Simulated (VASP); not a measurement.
# Si32C32N (a cell with a defect) in VASP: single point with PBEsol

Aim: the single point of Si32C32N (a cell with a defect) with PBEsol.

Program: VASP 6.6.1. These are calculated values, not measurements. Logs are shortened: lines on timing, memory, paths and dates and some standing lists are left out, and cuts for length are marked.

### 1 The cell of the first run

The cell holds a defect, 65 atoms: a = 8.714 Å, b = 8.714 Å, c = 8.714 Å, α = 90.00°, β = 90.00°, γ = 90.00°.

### 2 Single point, PBEsol

Contents of INCAR:

```
SYSTEM = Si32C32N
ALGO     = Normal         ! electronic algorithm
EDIFF    = 1E-6           ! SCF threshold, eV
ENCUT    = 520            ! plane-wave cutoff, eV
GGA      = PS             ! functional
GGA_COMPAT= .False.      
ISIF     = 2              ! what is computed and relaxed
ISMEAR   = -1             ! smearing method
ISYM     = 0            
LASPH    = .True.         ! aspherical terms in the spheres
LCHARG   = .False.        ! write CHGCAR
LREAL    = Auto         
LWAVE    = .False.        ! write WAVECAR
NBANDS   = 168            ! bands
NELECT   = 260.0        
NELM     = 120            ! most SCF steps
PREC     = Accurate       ! precision mode
SIGMA    = 0.05           ! smearing width, eV
```

Contents of KPOINTS:

```
Automatic mesh
0
Gamma
  1 1 1
  0.25 0.25 0.25
```

Contents of POSCAR:

```
Si32C32N
1.0
    8.7137060000      0.0000000000      0.0000000000
    0.0000000000      8.7137060000      0.0000000000
    0.0000000000      0.0000000000      8.7137060000
Si C N
32 32 1
Direct
    0.9998880000      0.0009870000      0.9997440000
    0.9999820000      0.0010190000      0.4983930000
    0.0034100000      0.4990960000      0.0032640000
    0.9992240000      0.5010260000      0.5003580000
    0.4985450000      0.0010140000      0.9998310000
    0.4990840000      0.0029030000      0.4989440000
    0.5005010000      0.5010240000      0.9990830000
    0.4690290000      0.4702480000      0.4688880000
    0.2491910000      0.2495980000      0.9983130000
    0.2413950000      0.2439750000      0.4960540000
    0.2495960000      0.7506960000      0.9991770000
    0.2484440000      0.7501400000      0.4998670000
    0.7502470000      0.2510980000      0.0005030000
    0.7492790000      0.2525560000      0.5004710000
    0.7526710000      0.7499680000      0.0011800000
    0.7570960000      0.7650570000      0.4950790000
    0.2481030000      0.9986020000      0.2479530000
    0.2488360000      0.0015450000      0.7501830000
    0.2454950000      0.4993360000      0.2453520000
    0.2473770000      0.5006390000      0.7482180000
    0.7503270000      0.0015390000      0.2487010000
    0.7506610000      0.0049380000      0.7505350000
    0.7483590000      0.5006440000      0.2472350000
    0.7610150000      0.4992560000      0.7608940000
    0.9984570000      0.2495990000      0.2490450000
    0.0006340000      0.2510980000      0.7501010000
    0.9993230000      0.7507040000      0.2494510000
    0.0013210000      0.7499570000      0.7525390000
    0.4962020000      0.2439790000      0.2412650000
    0.5006160000      0.2525580000      0.7491460000
    0.5000070000      0.7501340000      0.2483030000
    0.4952140000      0.7650860000      0.7569510000
    0.1247190000      0.1254950000      0.1245710000
    0.1223820000      0.1233180000      0.6257140000
    0.1256760000      0.6262020000      0.1255270000
    0.1242040000      0.6266480000      0.6245640000
    0.6258620000      0.1233180000      0.1222450000
    0.6246200000      0.1276620000      0.6244800000
    0.6247070000      0.6266500000      0.1240590000
    0.6531500000      0.6500680000      0.6530180000
    0.3735910000      0.3757410000      0.1226180000
    0.3624800000      0.3664340000      0.6236340000
    0.3750800000      0.8748630000      0.1241950000
    0.3739550000      0.8774910000      0.6233190000
    0.8754610000      0.3756760000      0.1258080000
    0.8775050000      0.3764280000      0.6257590000
    0.8756060000      0.8765240000      0.1257470000
    0.8774840000      0.8790570000      0.6283580000
    0.3725350000      0.1243890000      0.3723930000
    0.3758420000      0.1259400000      0.8741690000
    0.3704560000      0.6260570000      0.3703150000
    0.3765940000      0.6262900000      0.8713130000
    0.8743160000      0.1259410000      0.3756990000
    0.8758990000      0.1275530000      0.8757560000
    0.8714690000      0.6262880000      0.3764380000
    0.8837560000      0.6252960000      0.8836230000
    0.1227580000      0.3757410000      0.3734460000
    0.1259500000      0.3756700000      0.8753160000
    0.1243470000      0.8748680000      0.3749320000
    0.1258920000      0.8765240000      0.8754610000
    0.6237800000      0.3664490000      0.3623470000
    0.6259010000      0.3764190000      0.8773790000
    0.6234640000      0.8774870000      0.3738180000
    0.6284940000      0.8790600000      0.8773490000
    0.5992420000      0.5192370000      0.5991350000
```

Potentials or basis: VASP PAW PBE potentials, release 64 (Si, C, N).

Started as:

```sh
cat potpaw_PBE.64/Si/POTCAR potpaw_PBE.64/C/POTCAR potpaw_PBE.64/N/POTCAR > POTCAR
mpirun -np 1 vasp_std > vasp.out
```

OUTCAR:

```text
SYSTEM = Si32C32N
   EDIFF = 1E-6
   ENCUT = 520
   GGA = PS
   ISIF = 2
   ISMEAR = -1
   ISYM = 0
   LASPH = .True.
   LREAL = Auto
   NELECT = 260.0
   NELM = 120
   PREC = Accurate

 ion  position               nearest neighbor table
   1  1.000  0.001  1.000-  33 1.88  54 1.88  47 1.89  60 1.89  17 3.06  25 3.07   9 3.07  28 3.07
                            15 3.07  22 3.07  18 3.07  21 3.07  13 3.08  26 3.08  27 3.08  11 3.08
   2  1.000  0.001  0.498-  34 1.87  53 1.88  59 1.88  48 1.88  16 2.95  10 2.98  25 3.07  17 3.07
                            27 3.08  21 3.08  12 3.08  18 3.08  22 3.09  26 3.09  14 3.09  28 3.11
   3  0.003  0.499  0.003-  56 1.84  35 1.87  45 1.88  58 1.88  19 2.98  24 2.99  25 3.05   9 3.05
                            11 3.07  27 3.07  20 3.08  23 3.08  13 3.09  26 3.09  28 3.09  15 3.09
   4  0.999  0.501  0.500-  46 1.87  36 1.89  57 1.89  55 1.90  20 3.06  12 3.07  14 3.07  24 3.08
                            10 3.08  26 3.08  27 3.08  28 3.09  19 3.09  25 3.10  23 3.11  16 3.12
   5  0.499  0.001  1.000-  37 1.87  50 1.88  43 1.88  64 1.88  32 2.95  29 2.98   9 3.07  17 3.07
                            11 3.08  18 3.08  31 3.08  21 3.08  22 3.09  13 3.09  30 3.09  15 3.11
   6  0.499  0.003  0.499-  49 1.88  44 1.89  63 1.89  38 1.89  32 3.06  16 3.06  29 3.07  10 3.07
                            14 3.08  30 3.08  21 3.09  18 3.09  17 3.09  22 3.10  12 3.10  31 3.10
   7  0.501  0.501  0.999-  62 1.87  39 1.89  41 1.89  52 1.90  23 3.06  31 3.07  30 3.07  24 3.08
                            29 3.08  13 3.08  11 3.08  15 3.09  19 3.09   9 3.10  20 3.11  32 3.12
   8  0.469  0.470  0.469-  65 1.66  51 1.82  61 1.87  42 1.87  19 2.77  29 2.81  10 2.81  14 3.10
                            30 3.10  31 3.12  12 3.12  20 3.12  23 3.12
   9  0.249  0.250  0.998-  58 1.87  50 1.88  33 1.89  41 1.89  29 3.02   3 3.05  18 3.06  26 3.06
                            19 3.06   1 3.07   5 3.07  30 3.08  17 3.08  20 3.09  25 3.09   7 3.10
  10  0.241  0.244  0.496-  34 1.86  42 1.87  57 1.88  49 1.88   8 2.81   2 2.98  25 3.02  17 3.04
                            26 3.05  18 3.06   6 3.07   4 3.08  19 3.12  20 3.14  29 3.14
  11  0.250  0.751  0.999-  60 1.88  43 1.88  35 1.89  52 1.91  32 3.01  28 3.05  17 3.06  19 3.07
                             3 3.07   5 3.08  31 3.08  18 3.08   1 3.08  27 3.08   7 3.08  20 3.09
  12  0.248  0.750  0.500-  36 1.87  59 1.88  51 1.89  44 1.89  20 3.07   4 3.07   2 3.08  27 3.08
                            28 3.08  17 3.08  18 3.09  31 3.10   6 3.10  32 3.11  19 3.11   8 3.12
  13  0.750  0.251  0.001-  62 1.88  54 1.88  37 1.88  45 1.89  24 3.01  29 3.05  22 3.06  23 3.06
                            25 3.06  21 3.07   7 3.08   1 3.08  26 3.09  30 3.09   3 3.09   5 3.09
  14  0.749  0.253  0.500-  38 1.88  53 1.89  46 1.90  61 1.91  30 3.06  22 3.07   4 3.07   6 3.08
                            25 3.08  26 3.09  23 3.09   2 3.09  21 3.10   8 3.10  24 3.13
  15  0.753  0.750  0.001-  56 1.88  47 1.88  39 1.88  64 1.90  24 3.03  27 3.05  23 3.05  28 3.06
                             1 3.07  21 3.08  31 3.08   7 3.09   3 3.09  32 3.10   5 3.11  22 3.12
  16  0.757  0.765  0.495-  63 1.85  48 1.85  55 1.88  40 1.93   2 2.95  21 2.98  27 3.01  22 3.05
                             6 3.06  28 3.10  31 3.11   4 3.12
  17  0.248  0.999  0.248-  33 1.88  59 1.88  43 1.88  49 1.88  10 3.04  29 3.04   1 3.06  27 3.06
                            11 3.06   2 3.07   5 3.07  31 3.08  12 3.08   9 3.08  25 3.08   6 3.09
  18  0.249  0.002  0.750-  34 1.88  60 1.88  50 1.89  44 1.89  32 2.98   9 3.06  10 3.06  26 3.07
                             1 3.07  28 3.08   5 3.08  11 3.08   2 3.08   6 3.09  12 3.09  30 3.10
[... 289 lines left out ...]
   GGA     = PS    functional components
   LHFCALC =     F    Hartree Fock is set to
   AEXX    =    0.0000 exact exchange contribution
   IVDW    =     0    specifies the selected vdW correction
   LEPSILON=     F    determine dielectric tensor
   LRPA    =     F    only Hartree local field effects (RPA)
 non-spin polarized calculation
  energy-cutoff  :      520.00
  volume of cell :      661.62
 maximum number of plane-waves:     17779
 NGX is ok and might be reduce to    70

 number of electron     259.9999990 magnetization

 Free energy of the ion-electron system (eV)
  ---------------------------------------------------
  ext. energy  EPLUGINS =         0.00000000
  ---------------------------------------------------
  free energy    TOTEN  =      -522.19112236 eV

  energy without entropy =     -522.15951199  energy(sigma->0) =     -522.17531717

 E-fermi :   8.5005     XC(G=0): -11.5453

 val. band max:        8.4200382100   @ k =   0.2500  -0.2500   0.2500
 cond. band min:       8.5780478373   @ k =   0.2500  -0.2500   0.2500
 fundamental gap:      0.1580096273
 Fermi energy:         8.5005202776

 k-point     1 :       0.2500    0.2500    0.2500
  band No.  band energies     occupation
      1     -10.7117      2.00000
      2      -6.9536      2.00000
      3      -6.2150      2.00000
      4      -6.2132      2.00000
      5      -6.0329      2.00000
      6      -5.4958      2.00000
[... 569 lines left out ...]
    141      12.3721      0.00000
    142      12.3998      0.00000
 [bands above 142 left out]

------------------------ aborting loop because EDIFF is reached ----------------------------------------

  FORCE on cell =-STRESS in cart. coord.  units (eV):
  Direction    XX          YY          ZZ          XY          YZ          ZX
  --------------------------------------------------------------------------------------
  -------------------------------------------------------------------------------------
  Total        4.0707338      1.1452784      4.0775254      3.1866789      3.1874245      9.4028603
  in kB        9.8576768      2.7734027      9.8741234      7.7168521      7.7186576     22.7699386
  external PRESSURE =       7.5017343 kB  Pullay stress =       0.0000000 kB

 VOLUME and BASIS-vectors are now :
 -----------------------------------------------------------------------------
  energy-cutoff  :      520.00
  volume of cell :      661.62
      direct lattice vectors                 reciprocal lattice vectors
     8.713706000  0.000000000  0.000000000     0.114761733  0.000000000  0.000000000
     0.000000000  8.713706000  0.000000000     0.000000000  0.114761733  0.000000000
     0.000000000  0.000000000  8.713706000     0.000000000  0.000000000  0.114761733

 POSITION                                       TOTAL-FORCE (eV/Angst)
 -----------------------------------------------------------------------------------
      8.71273      0.00860      8.71148         0.038778      0.045725      0.038773
      8.71355      0.00888      4.34285         0.027688      0.018406      0.141917
      0.02971      4.34898      0.02844         0.071662     -0.006180      0.072577
      8.70694      4.36579      4.35997         0.047704      0.062720      0.000989
      4.34417      0.00884      8.71223         0.138791      0.020920      0.031484
      4.34887      0.02530      4.34765         0.016345      0.093142      0.015106
[... 57 lines left out ...]
      5.47651      7.65987      7.64496        -0.111214     -0.037931     -0.044005
      5.22162      4.52448      5.22069         0.057913      0.215043      0.056166
 -----------------------------------------------------------------------------------
    total drift:                                0.019606      0.001426      0.022047

  FREE ENERGIE OF THE ION-ELECTRON SYSTEM (eV)
  ---------------------------------------------------
  free  energy   TOTEN  =      -522.1911223598 eV

  energy  without entropy=     -522.1595119873  energy(sigma->0) =     -522.17531717
```

Run time: 24 min. Hardware: 1 thread of Oxide Virtual Turin-like, shared host; peak memory 0.81 GiB.

What came out:

| Quantity | Value |
| --- | --- |
| Free energy | -522.1911 eV |
| Largest force | 0.310 eV/Å |

Forces on the atoms (eV/Å):
```
Si   0.039  0.046  0.039
Si   0.028  0.018  0.142
Si   0.072 -0.006  0.073
Si   0.048  0.063  0.001
Si   0.139  0.021  0.031
Si   0.016  0.093  0.015
Si   0.000  0.064  0.048
Si  -0.127 -0.133 -0.126
Si   0.039  0.043  0.058
Si   0.068  0.046  0.105
Si   0.053  0.022  0.048
Si   0.008  0.020  0.012
Si   0.071 -0.004  0.062
Si  -0.007  0.010 -0.038
Si  -0.011  0.097  0.036
Si   0.147 -0.011  0.082
Si   0.049  0.060  0.049
Si   0.006  0.085  0.070
Si   0.058  0.004  0.059
Si   0.056  0.021  0.018
Si   0.071  0.086  0.005
Si   0.047 -0.006  0.044
Si   0.020  0.021  0.056
Si   0.146 -0.233  0.144
Si   0.058  0.043  0.039
Si   0.063 -0.003  0.071
Si   0.048  0.021  0.052
Si   0.035  0.099 -0.013
Si   0.105  0.045  0.066
Si  -0.039  0.010 -0.010
Si   0.013  0.022  0.007
Si   0.082 -0.015  0.148
C   -0.041 -0.029 -0.042
C   -0.052 -0.048 -0.092
C   -0.078  0.009 -0.077
C   -0.040 -0.040 -0.023
C   -0.093 -0.046 -0.054
C   -0.040 -0.033 -0.037
C   -0.023 -0.040 -0.039
C   -0.050  0.158 -0.050
C   -0.048 -0.050 -0.052
C   -0.012 -0.046 -0.011
C   -0.040 -0.032 -0.037
C    0.017 -0.088 -0.106
C   -0.062 -0.039 -0.048
C   -0.082  0.023  0.008
C   -0.051 -0.050 -0.028
C   -0.042 -0.039 -0.111
C   -0.024 -0.050 -0.023
C   -0.050 -0.031 -0.072
C   -0.059  0.006 -0.060
C   -0.018 -0.034 -0.029
C   -0.072 -0.031 -0.052
C   -0.047 -0.029 -0.044
C   -0.030 -0.034 -0.018
C   -0.029  0.048 -0.030
C   -0.051 -0.049 -0.047
C   -0.048 -0.038 -0.062
C   -0.038 -0.034 -0.041
C   -0.032 -0.047 -0.049
C   -0.011 -0.047 -0.015
C    0.006  0.023 -0.081
C   -0.104 -0.091  0.018
C   -0.111 -0.038 -0.044
N    0.058  0.215  0.056
```

Levels at points of the mesh, in eV from the Fermi level:
```
           k point  band 128  band 129  band 130  band 131  band 132  band 133
(0.25, 0.25, 0.25)     -0.65     -0.65     -0.16      0.44      1.53      1.87
```

Caveat: the cell carries a net charge on a neutralising background, which shifts energy and pressure; the cell is charged against a uniform background, so pressure and absolute levels hang on convention; the PAW data sets were made with another functional, which shifts forces and pressure a little.
